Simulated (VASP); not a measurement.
# MnO2 (fluorite type) (Fm-3m) in VASP: a series of runs

MnO2 (fluorite type) is run at these levels: PBE; tasks: single point.

Everything below comes from runs of VASP 6.6.1. Logs are shortened: lines on timing, memory, paths and dates and some standing lists are left out, and cuts for length are marked.

## 1. The cell of the first run

The structure is cubic, space group Fm-3m (No. 225). The conventional cell has a = 4.589 Å, b = 4.589 Å, c = 4.589 Å, α = 90.00°, β = 90.00°, γ = 90.00°. Within 2.6 Å of Mn (site symmetry m-3m) lie 8 O at 1.99 Å. O (site symmetry -43m) has 4 Mn at 1.99 Å and 6 O at 2.29 Å within 2.6 Å.

## 2. Single point, PBE

INCAR reads:

```
ALGO     = Normal         # electronic algorithm
EDIFF    = 1E-6           # SCF threshold, eV
ENCUT    = 520            # plane-wave cutoff, eV
GGA      = PE             # functional
ISIF     = 2              # what is computed and relaxed
ISMEAR   = -1             # smearing method
LASPH    = True           # aspherical terms in the spheres
LCHARG   = False          # write CHGCAR
LREAL    = False          # projectors in reciprocal space
LWAVE    = False          # write WAVECAR
NBANDS   = 20             # bands
NELM     = 100            # most SCF steps
PREC     = Accurate       # precision mode
SIGMA    = 0.06122561905347299 # smearing width, eV
```

KPOINTS reads:

```
k-points
0
Gamma
  21 21 21
```

POSCAR reads:

```
MnO2
1.0
    0.0000000000      2.2943932587      2.2943932587
    2.2943932587      0.0000000000      2.2943932587
    2.2943932587      2.2943932587      0.0000000000
Mn O
1 2
Direct
    0.0000000000      0.0000000000      0.0000000000
    0.2500000000      0.2500000000      0.2500000000
    0.7500000000      0.7500000000      0.7500000000
```

Potentials or basis: VASP PAW PBE potentials, release 64 (Mn_pv, O).

Command:

```sh
cat potpaw_PBE.64/Mn_pv/POTCAR potpaw_PBE.64/O/POTCAR > POTCAR
mpirun -np 1 vasp_std > vasp.out
```

OUTCAR:

```text
EDIFF = 1E-6
   ENCUT = 520
   GGA = PE
   ISIF = 2
   ISMEAR = -1
   LASPH = True
   LREAL = False
   NELM = 100
   PREC = Accurate

 ion  position               nearest neighbor table
   1  0.000  0.000  0.000-   2 1.99   3 1.99   3 1.99   3 1.99   3 1.99   2 1.99   2 1.99   2 1.99

   2  0.250  0.250  0.250-   1 1.99   1 1.99   1 1.99   1 1.99
   3  0.750  0.750  0.750-   1 1.99   1 1.99   1 1.99   1 1.99

  LATTYP: Found a face centered cubic cell.
 ALAT       =     4.5887865174

  Lattice vectors:

 A1 = (   0.0000000000,   2.2943932587,   2.2943932587)
 A2 = (   2.2943932587,   0.0000000000,   2.2943932587)
 A3 = (   2.2943932587,   2.2943932587,   0.0000000000)

Analysis of symmetry for initial positions (statically):
=====================================================================
 Subroutine PRICEL returns:
 Original cell was already a primitive cell.

 Routine SETGRP: Setting up the symmetry group for a
 face centered cubic supercell.

 Subroutine GETGRP returns: Found 48 space group operations
 (whereof 48 operations were pure point group operations)
 out of a pool of 48 trial point group operations.

The static configuration has the point symmetry O_h .

Analysis of symmetry for dynamics (positions and initial velocities):
=====================================================================
 Subroutine PRICEL returns:
 Original cell was already a primitive cell.

 Routine SETGRP: Setting up the symmetry group for a
 face centered cubic supercell.

 Subroutine GETGRP returns: Found 48 space group operations
 (whereof 48 operations were pure point group operations)
 out of a pool of 48 trial point group operations.

The dynamic configuration has the point symmetry O_h .

 Subroutine INISYM returns: Found 48 space group operations
 (whereof 48 operations are pure point group operations),
 and found     1 'primitive' translations

----------------------------------------------------------------------------------------

                                     Primitive cell

  volume of cell :      24.1565

  direct lattice vectors                    reciprocal lattice vectors
     0.000000000  2.294393259  2.294393259    -0.217922537  0.217922537  0.217922537
     2.294393259  0.000000000  2.294393259     0.217922537 -0.217922537  0.217922537
     2.294393259  2.294393259  0.000000000     0.217922537  0.217922537 -0.217922537

  length of vectors
     3.244762064  3.244762064  3.244762064     0.377452906  0.377452906  0.377452906

  position of ions in fractional coordinates (direct lattice)
     0.000000000  0.000000000  0.000000000
     0.250000000  0.250000000  0.250000000
     0.750000000  0.750000000  0.750000000

  ion indices of the primitive-cell ions
   primitive index   ion index
                 1           1
                 2           2
                 3           3

----------------------------------------------------------------------------------------

 KPOINTS: k-points

Automatic generation of k-mesh.
 Grid dimensions read from file:
 generate k-points for:   21   21   21

 Generating k-lattice:

  Cartesian coordinates                     Fractional coordinates (reciprocal lattice)
    -0.010377264  0.010377264  0.010377264     0.047619048  0.000000000  0.000000000
     0.010377264 -0.010377264  0.010377264     0.000000000  0.047619048  0.000000000
     0.010377264  0.010377264 -0.010377264     0.000000000  0.000000000  0.047619048

  Length of vectors
     0.017973948  0.017973948  0.017973948

  Shift w.r.t. Gamma in fractional coordinates (k-lattice)
     0.000000000  0.000000000  0.000000000

 Subroutine IBZKPT returns following result:
 ===========================================

 Found    286 irreducible k-points:

 Following reciprocal coordinates:
            Coordinates               Weight
  0.000000  0.000000  0.000000      1.000000
  0.047619  0.000000  0.000000      8.000000
  0.095238  0.000000  0.000000      8.000000
  0.142857  0.000000  0.000000      8.000000
  0.190476  0.000000  0.000000      8.000000
  0.238095  0.000000  0.000000      8.000000
[... 16 lines left out ...]
 -0.428571  0.047619  0.000000     24.000000
 -0.380952  0.047619  0.000000     24.000000
 [... further k-points ...]
   k-points           NKPTS =    286   k-points in BZ     NKDIM =    286   number of bands    NBANDS=     20
   number of dos      NEDOS =    301   number of ions     NIONS =      3
   total plane-waves  NPLWV =  13824
   dimension x,y,z NGX =    24 NGY =   24 NGZ =   24
   dimension x,y,z NGXF=    48 NGYF=   48 NGZF=   48
   ions per type =               1   2
   NGX,Y,Z   is equivalent  to a cutoff of  12.30, 12.30, 12.30 a.u.
   NGXF,Y,Z  is equivalent  to a cutoff of  24.59, 24.59, 24.59 a.u.
 SYSTEM =  unknown system
   PREC   = accura    normal or accurate (medium, high low for compatibility)
   ISTART =      0    job   : 0-new  1-cont  2-samecut
   ICHARG =      2    charge: 1-file 2-atom 10-const
   ISPIN  =      1    spin polarized calculation?
   LNONCOLLINEAR =      F non collinear calculations
   LSORBIT =      F    spin-orbit coupling
   LASPH  =      T    aspherical Exc in radial PAW
   ENCUT  =  520.0 eV  38.22 Ry    6.18 a.u.   6.03  6.03  6.03*2*pi/ulx,y,z
   NELM   =    100;   NELMIN=  2; NELMDL= -5     # of ELM steps
   EDIFF  = 0.1E-05   stopping-criterion for ELM
   LREAL  =      F    real-space projection
   EDIFFG = 0.1E-04   stopping-criterion for IOM
   NSW    =      0    number of steps for IOM
   IBRION =     -1    ionic relax: 0-MD 1-quasi-New 2-CG
   NFREE  =      0    steps in history (QN), initial steepest desc. (CG)
   ISIF   =      2    stress and relaxation
   ISYM   =      2    0-nonsym 1-usesym 2-fastsym
   POTIM  = 0.5000    time-step for ionic-motion
   TEBEG  =    0.0;   TEEND  =   0.0 temperature during run
   PSTRESS=    0.0 pullay stress
   NELECT =      25.0000    total number of electrons
   NUPDOWN=      -1.0000    fix difference up-down
   EMIN   =  10.00;   EMAX   =-10.00  energy-range for DOS
   EFERMI =   0.00;   METHOD = LEGACY
   ISMEAR =    -1;   SIGMA  =   0.06  broadening in eV -4-tet -1-fermi 0-gaus
   EFERMI_NEDOS =   21; number of points for ismear=-14 and -15
   IALGO  =     38    algorithm
   IMIX   =      4    mixing-type and parameters
     AMIX     =   0.40;   BMIX     =  1.00
     AMIX_MAG =   1.60;   BMIX_MAG =  1.00
  volume/ion in A,a.u.               =       8.05        54.34
  Fermi-wavevector in a.u.,A,eV,Ry     =   1.655936  3.129266 37.308879  2.742125
  Thomas-Fermi vector in A             =   2.743947
   LORBIT       =      0    0 simple, 1 ext, 2 COOP (PROOUT), +10 PAW based schemes
   GGA     = PE    functional components
   LHFCALC =     F    Hartree Fock is set to
   AEXX    =    0.0000 exact exchange contribution
   IVDW    =     0    specifies the selected vdW correction
   LEPSILON=     F    determine dielectric tensor
   LRPA    =     F    only Hartree local field effects (RPA)
 non-spin polarized calculation
  energy-cutoff  :      520.00
  volume of cell :       24.16
 maximum number of plane-waves:       663
   NGX = 13   NGY = 13   NGZ = 13

 number of electron      25.0000021 magnetization

 Free energy of the ion-electron system (eV)
  ---------------------------------------------------
  ext. energy  EPLUGINS =         0.00000000
  ---------------------------------------------------
  free energy    TOTEN  =       -22.11678698 eV

  energy without entropy =      -22.05872503  energy(sigma->0) =      -22.08775601

 E-fermi :   7.4039     XC(G=0): -13.0109

 val. band max:        7.4035355220   @ k =  -0.2857   0.3810   0.0952
 cond. band min:       7.4042998859   @ k =   0.4762   0.2857   0.0000
 fundamental gap:      0.0007643640
 Fermi energy:         7.4039198826

 k-point     1 :       0.0000    0.0000    0.0000
  band No.  band energies     occupation
      1     -41.1688      2.00000
      2     -41.1688      2.00000
      3     -41.1688      2.00000
      4     -13.8684      2.00000
      5      -8.8165      2.00000
      6       0.4310      2.00000
[... 12 lines left out ...]
     19      21.1442      0.00000
     20      21.1442      0.00000

 k-point     2 :       0.0476    0.0000    0.0000
  band No.  band energies     occupation
      1     -41.1702      2.00000
      2     -41.1690      2.00000
      3     -41.1690      2.00000
      4     -13.8393      2.00000
      5      -8.8596      2.00000
      6       0.4520      2.00000
[... 12 lines left out ...]
     19      21.2232      0.00000
     20      21.2232      0.00000

 k-point     3 :       0.0952    0.0000    0.0000
  band No.  band energies     occupation
      1     -41.1745      2.00000
      2     -41.1696      2.00000
      3     -41.1696      2.00000
      4     -13.7534      2.00000
      5      -8.9841      2.00000
      6       0.5139      2.00000
[... 12 lines left out ...]
     19      21.4573      0.00000
     20      21.4573      0.00000

 k-point     4 :       0.1429    0.0000    0.0000
  band No.  band energies     occupation
      1     -41.1811      2.00000
      2     -41.1706      2.00000
      3     -41.1706      2.00000
      4     -13.6137      2.00000
      5      -9.1766      2.00000
      6       0.6136      2.00000
[... 12 lines left out ...]
     19      21.8373      0.00000
     20      21.8373      0.00000

 k-point     5 :       0.1905    0.0000    0.0000
  band No.  band energies     occupation
      1     -41.1895      2.00000
      2     -41.1718      2.00000
      3     -41.1718      2.00000
      4     -13.4249      2.00000
      5      -9.4197      2.00000
      6       0.7453      2.00000
[... 12 lines left out ...]
     19      22.3496      0.00000
     20      22.3496      0.00000
[... 353 lines left out ...]
      6       1.4585      2.00000
[... 12 lines left out ...]
     19      26.3493      0.00000
     20      26.5073      0.00000

 k-point    22 :      -0.4762    0.0476    0.0000
  band No.  band energies     occupation
      1     -41.2333      2.00000
      2     -41.1792      2.00000
      3     -41.1784      2.00000
      4     -11.7086      2.00000
      5     -11.2203      2.00000
      6       1.4321      2.00000
[... 12 lines left out ...]
     19      26.5746      0.00000
     20      26.7049      0.00000

 k-point    23 :      -0.4286    0.0476    0.0000
  band No.  band energies     occupation
      1     -41.2314      2.00000
      2     -41.1792      2.00000
      3     -41.1779      2.00000
      4     -11.9151      2.00000
      5     -11.0160      2.00000
      6       1.3577      2.00000
[... 12 lines left out ...]
     19      26.2120      0.00000
     20      26.2723      0.00000

 k-point    24 :      -0.3810    0.0476    0.0000
  band No.  band energies     occupation
      1     -41.2269      2.00000
      2     -41.1787      2.00000
      3     -41.1770      2.00000
      4     -12.2114      2.00000
      5     -10.7227      2.00000
      6       1.2482      2.00000
[... 12 lines left out ...]
     19      25.5279      0.00000
     20      25.5671      0.00000

 [... further k-points ...]
[... 5 lines left out ...]
  --------------------------------------------------------------------------------------
  -------------------------------------------------------------------------------------
  Total        1.0430129      1.0430129      1.0430129     -0.0000000      0.0000000     -0.0000000
  in kB       69.1777928     69.1777928     69.1777928     -0.0000000      0.0000000     -0.0000000
  external PRESSURE =      69.1777928 kB  Pullay stress =       0.0000000 kB

 VOLUME and BASIS-vectors are now :
 -----------------------------------------------------------------------------
  energy-cutoff  :      520.00
  volume of cell :       24.16
      direct lattice vectors                 reciprocal lattice vectors
     0.000000000  2.294393259  2.294393259    -0.217922537  0.217922537  0.217922537
     2.294393259  0.000000000  2.294393259     0.217922537 -0.217922537  0.217922537
     2.294393259  2.294393259  0.000000000     0.217922537  0.217922537 -0.217922537

 POSITION                                       TOTAL-FORCE (eV/Angst)
 -----------------------------------------------------------------------------------
      0.00000      0.00000      0.00000         0.000000     -0.000000     -0.000000
      1.14720      1.14720      1.14720         0.000000      0.000000     -0.000000
      3.44159      3.44159      3.44159        -0.000000     -0.000000      0.000000
 -----------------------------------------------------------------------------------
    total drift:                               -0.000000      0.000000      0.000000

  FREE ENERGIE OF THE ION-ELECTRON SYSTEM (eV)
  ---------------------------------------------------
  free  energy   TOTEN  =       -22.1167869838 eV

  energy  without entropy=      -22.0587250335  energy(sigma->0) =      -22.08775601
```

Run time: 68 s. Hardware: 1 thread of AMD EPYC 9R45 (Zen 5), shared host; peak memory 0.21 GiB.

What came out:

| Quantity | Value |
| --- | --- |
| Free energy | -22.1168 eV |
| Pressure | 6.9 GPa |

Caveat: an odd number of electrons without spin polarisation forces a metal; a magnetic or distorted state may lie lower; the run has no spin polarisation; semilocal functionals often make such compounds metallic where correlation or magnetic order opens a gap, which also shifts bond lengths. Spin polarisation is off, so any magnetic state and its effect on volume and gap are missing.

[end of part 1 of 2]
